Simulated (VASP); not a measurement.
# AcSb3 (Pm-3m) in VASP: notebook, part 2 of 2

VASP 6.6.1. The steps go on from the part before.

**4. Single point, PBEsol (30.14 Å³/atom)**

This run uses another cell than the first one, of 30.14 Å³/atom.

INCAR

```
SYSTEM = AcSb3
PREC = Accurate
ENCUT = 500
EDIFF = 1E-6
ISMEAR = 0
SIGMA = 0.05
LREAL = .FALSE.
LASPH = .TRUE.
NELM = 200
ALGO = Normal
ISIF = 2
LWAVE = .FALSE.
LCHARG = .FALSE.
GGA = PS
NBANDS = 21
GGA_COMPAT = .FALSE.
LMAXMIX = 6
```

KPOINTS

```
Automatic mesh
0
G
  4 4 4
  0 0 0
```

POSCAR

```
AcSb3
1.0
    4.9401199183      0.0000000000      0.0000000000
    0.0000000000      4.9401199183      0.0000000000
    0.0000000000      0.0000000000      4.9401199183
Ac Sb
1 3
Direct
    0.0000000000      0.0000000000      0.0000000000
    0.0000000000      0.5000000000      0.5000000000
    0.5000000000      0.5000000000      0.0000000000
    0.5000000000      0.0000000000      0.5000000000
```

Potentials or basis: VASP PAW PBE potentials, release 64 (Ac, Sb).

Run with:

```bash
$ cat potpaw_PBE.64/Ac/POTCAR potpaw_PBE.64/Sb/POTCAR > POTCAR
$ mpirun -np 1 vasp_std > vasp.out
```

OUTCAR:

```text
SYSTEM = AcSb3
   PREC = Accurate
   ENCUT = 500
   EDIFF = 1E-6
   ISMEAR = 0
   LREAL = .FALSE.
   LASPH = .TRUE.
   NELM = 200
   ISIF = 2
   GGA = PS

 ion  position               nearest neighbor table
   1  0.000  0.000  0.000-   2 3.49   3 3.49   4 3.49   2 3.49   4 3.49   2 3.49   3 3.49   2 3.49
                             3 3.49   4 3.49   4 3.49   3 3.49
   2  0.000  0.500  0.500-   1 3.49   3 3.49   4 3.49   1 3.49   3 3.49   1 3.49   4 3.49   1 3.49
                             3 3.49   4 3.49   3 3.49   4 3.49
   3  0.500  0.500  0.000-   1 3.49   2 3.49   4 3.49   2 3.49   4 3.49   1 3.49   4 3.49   4 3.49
                             1 3.49   2 3.49   2 3.49   1 3.49
   4  0.500  0.000  0.500-   1 3.49   2 3.49   3 3.49   1 3.49   3 3.49   2 3.49   3 3.49   3 3.49
                             1 3.49   2 3.49   1 3.49   2 3.49

  LATTYP: Found a simple cubic cell.
 ALAT       =     4.9401199183

  Lattice vectors:

 A1 = (   4.9401199183,   0.0000000000,   0.0000000000)
 A2 = (   0.0000000000,   4.9401199183,   0.0000000000)
 A3 = (   0.0000000000,   0.0000000000,   4.9401199183)

Analysis of symmetry for initial positions (statically):
=====================================================================
 Subroutine PRICEL returns:
 Original cell was already a primitive cell.

 Routine SETGRP: Setting up the symmetry group for a
 simple cubic supercell.

 Subroutine GETGRP returns: Found 48 space group operations
 (whereof 48 operations were pure point group operations)
 out of a pool of 48 trial point group operations.

The static configuration has the point symmetry O_h .

Analysis of symmetry for dynamics (positions and initial velocities):
=====================================================================
 Subroutine PRICEL returns:
 Original cell was already a primitive cell.

 Routine SETGRP: Setting up the symmetry group for a
 simple cubic supercell.

 Subroutine GETGRP returns: Found 48 space group operations
 (whereof 48 operations were pure point group operations)
 out of a pool of 48 trial point group operations.

The dynamic configuration has the point symmetry O_h .

 Subroutine INISYM returns: Found 48 space group operations
 (whereof 48 operations are pure point group operations),
 and found     1 'primitive' translations

----------------------------------------------------------------------------------------

                                     Primitive cell

  volume of cell :     120.5626

  direct lattice vectors                    reciprocal lattice vectors
     4.940119918  0.000000000  0.000000000     0.202424236  0.000000000  0.000000000
     0.000000000  4.940119918  0.000000000     0.000000000  0.202424236  0.000000000
     0.000000000  0.000000000  4.940119918     0.000000000  0.000000000  0.202424236

  length of vectors
     4.940119918  4.940119918  4.940119918     0.202424236  0.202424236  0.202424236

  position of ions in fractional coordinates (direct lattice)
     0.000000000  0.000000000  0.000000000
     0.000000000  0.500000000  0.500000000
     0.500000000  0.500000000  0.000000000
     0.500000000  0.000000000  0.500000000

  ion indices of the primitive-cell ions
   primitive index   ion index
                 1           1
                 2           2
                 3           3
                 4           4

[... 30 lines left out ...]
  0.500000  0.000000  0.000000      3.000000
  0.250000  0.250000  0.000000     12.000000
  0.500000  0.250000  0.000000     12.000000
  0.500000  0.500000  0.000000      3.000000
  0.250000  0.250000  0.250000      8.000000
  0.500000  0.250000  0.250000     12.000000
  0.500000  0.500000  0.250000      6.000000
  0.500000  0.500000  0.500000      1.000000
   k-points           NKPTS =     10   k-points in BZ     NKDIM =     10   number of bands    NBANDS=     21
   number of dos      NEDOS =    301   number of ions     NIONS =      4
   total plane-waves  NPLWV =  46656
   dimension x,y,z NGX =    36 NGY =   36 NGZ =   36
   dimension x,y,z NGXF=    72 NGYF=   72 NGZF=   72
   ions per type =               1   3
   NGX,Y,Z   is equivalent  to a cutoff of  12.11, 12.11, 12.11 a.u.
   NGXF,Y,Z  is equivalent  to a cutoff of  24.23, 24.23, 24.23 a.u.
 SYSTEM =  AcSb3
   PREC   = accura    normal or accurate (medium, high low for compatibility)
   ISTART =      0    job   : 0-new  1-cont  2-samecut
   ICHARG =      2    charge: 1-file 2-atom 10-const
   ISPIN  =      1    spin polarized calculation?
   LNONCOLLINEAR =      F non collinear calculations
   LSORBIT =      F    spin-orbit coupling
   LASPH  =      T    aspherical Exc in radial PAW
   ENCUT  =  500.0 eV  36.75 Ry    6.06 a.u.   9.01  9.01  9.01*2*pi/ulx,y,z
   NELM   =    200;   NELMIN=  2; NELMDL= -5     # of ELM steps
   EDIFF  = 0.1E-05   stopping-criterion for ELM
   LREAL  =      F    real-space projection
   EDIFFG = 0.1E-04   stopping-criterion for IOM
   NSW    =      0    number of steps for IOM
   IBRION =     -1    ionic relax: 0-MD 1-quasi-New 2-CG
   NFREE  =      0    steps in history (QN), initial steepest desc. (CG)
   ISIF   =      2    stress and relaxation
   ISYM   =      2    0-nonsym 1-usesym 2-fastsym
   POTIM  = 0.5000    time-step for ionic-motion
   TEBEG  =    0.0;   TEEND  =   0.0 temperature during run
   PSTRESS=    0.0 pullay stress
   NELECT =      26.0000    total number of electrons
   NUPDOWN=      -1.0000    fix difference up-down
   EMIN   =  10.00;   EMAX   =-10.00  energy-range for DOS
   EFERMI =   0.00;   METHOD = LEGACY
   ISMEAR =     0;   SIGMA  =   0.05  broadening in eV -4-tet -1-fermi 0-gaus
   EFERMI_NEDOS =   21; number of points for ismear=-14 and -15
   IALGO  =     38    algorithm
   IMIX   =      4    mixing-type and parameters
     AMIX     =   0.40;   BMIX     =  1.00
     AMIX_MAG =   1.60;   BMIX_MAG =  1.00
  volume/ion in A,a.u.               =      30.14       203.40
  Fermi-wavevector in a.u.,A,eV,Ry     =   0.981737  1.855214 13.113395  0.963807
  Thomas-Fermi vector in A             =   2.112766
   LORBIT       =      0    0 simple, 1 ext, 2 COOP (PROOUT), +10 PAW based schemes
   GGA     = PS    functional components
   LHFCALC =     F    Hartree Fock is set to
   AEXX    =    0.0000 exact exchange contribution
   IVDW    =     0    specifies the selected vdW correction
   LEPSILON=     F    determine dielectric tensor
   LRPA    =     F    only Hartree local field effects (RPA)
 non-spin polarized calculation
 Gauss-broadening in eV      SIGMA  =   0.05
  energy-cutoff  :      500.00
  volume of cell :      120.56
 maximum number of plane-waves:      3112
   NGX = 19   NGY = 19   NGZ = 19

 number of electron      25.9999995 magnetization

 Free energy of the ion-electron system (eV)
  ---------------------------------------------------
  ext. energy  EPLUGINS =         0.00000000
  ---------------------------------------------------
  free energy    TOTEN  =       -20.67499443 eV

  energy without entropy =      -20.66838275  energy(sigma->0) =      -20.67168859

 E-fermi :   7.7776     XC(G=0): -10.2028

 val. band max:        7.7455845643   @ k =   0.2500   0.2500   0.0000
 cond. band min:       8.1120190097   @ k =   0.5000   0.2500   0.2500
 fundamental gap:      0.3664344454
 Fermi energy:         7.7775982743

 k-point     1 :       0.0000    0.0000    0.0000
  band No.  band energies     occupation
      1     -27.6528      2.00000
      2      -7.4747      2.00000
      3      -7.4747      2.00000
      4      -7.4747      2.00000
      5      -3.7063      2.00000
      6      -0.0043      2.00000
[... 229 lines left out ...]
     20      11.3614      0.00000
     21      11.3614      0.00000

------------------------ aborting loop because EDIFF is reached ----------------------------------------

  FORCE on cell =-STRESS in cart. coord.  units (eV):
  Direction    XX          YY          ZZ          XY          YZ          ZX
  --------------------------------------------------------------------------------------
  -------------------------------------------------------------------------------------
  Total       -2.4191140     -2.4191140     -2.4191140      0.0000000     -0.0000000      0.0000000
  in kB      -32.1480354    -32.1480354    -32.1480354      0.0000000     -0.0000000      0.0000000
  external PRESSURE =     -32.1480354 kB  Pullay stress =       0.0000000 kB

 VOLUME and BASIS-vectors are now :
 -----------------------------------------------------------------------------
  energy-cutoff  :      500.00
  volume of cell :      120.56
      direct lattice vectors                 reciprocal lattice vectors
     4.940119918  0.000000000  0.000000000     0.202424236  0.000000000  0.000000000
     0.000000000  4.940119918  0.000000000     0.000000000  0.202424236  0.000000000
     0.000000000  0.000000000  4.940119918     0.000000000  0.000000000  0.202424236

 POSITION                                       TOTAL-FORCE (eV/Angst)
 -----------------------------------------------------------------------------------
      0.00000      0.00000      0.00000         0.000000      0.000000      0.000000
      0.00000      2.47006      2.47006         0.000000      0.000000      0.000000
      2.47006      2.47006      0.00000         0.000000      0.000000      0.000000
      2.47006      0.00000      2.47006         0.000000      0.000000      0.000000
 -----------------------------------------------------------------------------------
    total drift:                               -0.000000      0.000000      0.000000

  FREE ENERGIE OF THE ION-ELECTRON SYSTEM (eV)
  ---------------------------------------------------
  free  energy   TOTEN  =       -20.6749944299 eV

  energy  without entropy=      -20.6683827486  energy(sigma->0) =      -20.67168859
```

It took 34 s on 1 thread of Intel Xeon 8259CL, shared host; peak memory 0.22 GiB.

Results:

```yaml
Free_energy: -20.6750 eV
Pressure: -3.2 GPa
Band_gap_on_the_k_mesh: zero (bands 13 and 14 overlap by 3.10 eV)
```

Caveat: the cell stands under tension; the PAW data sets were made with another functional, which shifts forces and pressure a little; spin-orbit coupling is left out, which moves the levels of the heavy elements.

**5. Single point, PBEsol (31.73 Å³/atom)**

This run uses another cell than the first one, of 31.73 Å³/atom.

INCAR

```
SYSTEM = AcSb3
  PREC = Accurate
  ENCUT = 500
  EDIFF = 1E-6
  ISMEAR = 0
  SIGMA = 0.05
  LREAL = .FALSE.
  LASPH = .TRUE.
  NELM = 200
  ALGO = Normal
  ISIF = 2
  LWAVE = .FALSE.
  LCHARG = .TRUE.
  GGA = PS
  LELF = .TRUE.
  LVHAR = .TRUE.
  NBANDS = 21
  GGA_COMPAT = .FALSE.
  LMAXMIX = 6
```

KPOINTS is that of step 4.

POSCAR

```
AcSb3
1.0
    5.0253111411      0.0000000000      0.0000000000
    0.0000000000      5.0253111411      0.0000000000
    0.0000000000      0.0000000000      5.0253111411
Ac Sb
1 3
Direct
    0.0000000000      0.0000000000      0.0000000000
    0.0000000000      0.5000000000      0.5000000000
    0.5000000000      0.5000000000      0.0000000000
    0.5000000000      0.0000000000      0.5000000000
```

Run with:

```bash
$ cat potpaw_PBE.64/Ac/POTCAR potpaw_PBE.64/Sb/POTCAR > POTCAR
$ mpirun -np 1 vasp_std > vasp.out
```

Wall time 49 s (1 thread of Intel Xeon 8259CL, shared host); peak memory 0.25 GiB.

The run converged. Its results:

```
Free energy            : -20.5043 eV
Pressure               : -5.4 GPa
Band gap on the k mesh : zero (bands 13 and 14 overlap by 3.01 eV)
```

Levels at points of the mesh, in eV from the Fermi level:
| k point | band 9 | band 10 | band 11 | band 12 | band 13 | band 14 | band 15 | band 16 | band 17 | band 18 |
| --- | --- | --- | --- | --- | --- | --- | --- | --- | --- | --- |
| (0.00, 0.00, 0.00) | -3.24 | -3.24 | -0.34 | -0.34 | -0.34 | 1.14 | 1.14 | 1.30 | 1.50 | 1.50 |
| (0.50, 0.00, 0.00) | -3.27 | -2.51 | -1.79 | -1.23 | -1.23 | -0.58 | 1.22 | 1.22 | 1.80 | 2.63 |
| (0.50, 0.50, 0.00) | -2.32 | -2.25 | -2.25 | -1.25 | -0.93 | -0.93 | 1.39 | 2.10 | 2.75 | 3.20 |
| (0.50, 0.50, 0.50) | -3.26 | -3.26 | -3.26 | 1.05 | 2.08 | 2.08 | 2.08 | 2.97 | 2.97 | 3.19 |

Caveat: the cell stands under tension; the PAW data sets were made with another functional, which shifts forces and pressure a little; spin-orbit coupling is left out, which moves the levels of the heavy elements.

**6. Single point, PBEsol (33.40 Å³/atom)**

This run uses another cell than the first one, of 33.40 Å³/atom.

INCAR

```
PREC = Accurate
ENCUT = 500
EDIFF = 1E-6
ISMEAR = 0
SIGMA = 0.05
LREAL = False
LASPH = True
NELM = 200
ALGO = Normal
ISIF = 2
LWAVE = False
LCHARG = False
GGA = PS
NBANDS = 21
GGA_COMPAT = False
LMAXMIX = 6
```

KPOINTS

```
regular mesh
0
Gamma
  4 4 4
```

POSCAR

```
AcSb3
1.0
    5.1119714668      0.0000000000      0.0000000000
    0.0000000000      5.1119714668      0.0000000000
    0.0000000000      0.0000000000      5.1119714668
Ac Sb
1 3
Direct
    0.0000000000      0.0000000000      0.0000000000
    0.0000000000      0.5000000000      0.5000000000
    0.5000000000      0.5000000000      0.0000000000
    0.5000000000      0.0000000000      0.5000000000
```

Potentials or basis: VASP PAW PBE potentials, release 64 (Ac, Sb).

Run with:

```bash
$ cat potpaw_PBE.64/Ac/POTCAR potpaw_PBE.64/Sb/POTCAR > POTCAR
$ mpirun -np 1 vasp_std > vasp.out
```

Run time: 60 s. Hardware: 1 thread of Intel Xeon 8259CL, shared host; peak memory 0.25 GiB.

Results (log left out):

| Item | Value |
| --- | --- |
| Free energy | -20.2423 eV |
| Pressure | -7.1 GPa |
| Band gap on the k mesh | zero (bands 13 and 14 overlap by 2.92 eV) |

Levels at points of the mesh, in eV from the Fermi level:
| k point | band 11 | band 12 | band 13 | band 14 | band 15 | band 16 |
| --- | --- | --- | --- | --- | --- | --- |
| (0.00, 0.00, 0.00) | -0.34 | -0.34 | -0.34 | 1.08 | 1.08 | 1.22 |
| (0.50, 0.00, 0.00) | -1.88 | -1.21 | -1.21 | -0.59 | 1.12 | 1.12 |
| (0.50, 0.50, 0.00) | -2.15 | -1.17 | -0.99 | -0.99 | 1.28 | 2.00 |
| (0.50, 0.50, 0.50) | -3.20 | 0.91 | 1.94 | 1.94 | 1.94 | 2.74 |

Caveat: the cell stands under tension; the PAW data sets were made with another functional, which shifts forces and pressure a little; spin-orbit coupling is left out, which moves the levels of the heavy elements.

**7. Summary**

| cell | gap on the mesh (eV) | pressure (GPa) |
| --- | --- | --- |
| a = 4.856 Å, 4 atoms | none | -0.5 |
| a = 4.843 Å, 4 atoms | none | 0.1 |
| a = 4.940 Å, 4 atoms | none | -3.2 |
| a = 5.025 Å, 4 atoms | none | -5.4 |
| a = 5.112 Å, 4 atoms | none | -7.1 |

Alike in all rows: task single point; level PBEsol; potentials or basis VASP PAW PBE potentials, release 64 (Ac, Sb); no spin polarisation; k mesh 4 × 4 × 4; cutoff (eV) 500; smearing gaussian 0.05 eV.

Caveats: the PAW data sets were made with another functional, which shifts forces and pressure a little; spin-orbit coupling is left out, which moves the levels of the heavy elements; the cell stands under tension (at least some runs).

Absolute energies hang on the potentials; compare differences alone.

The gap in the log of VASP goes by the Fermi energy; the results here count the filled bands.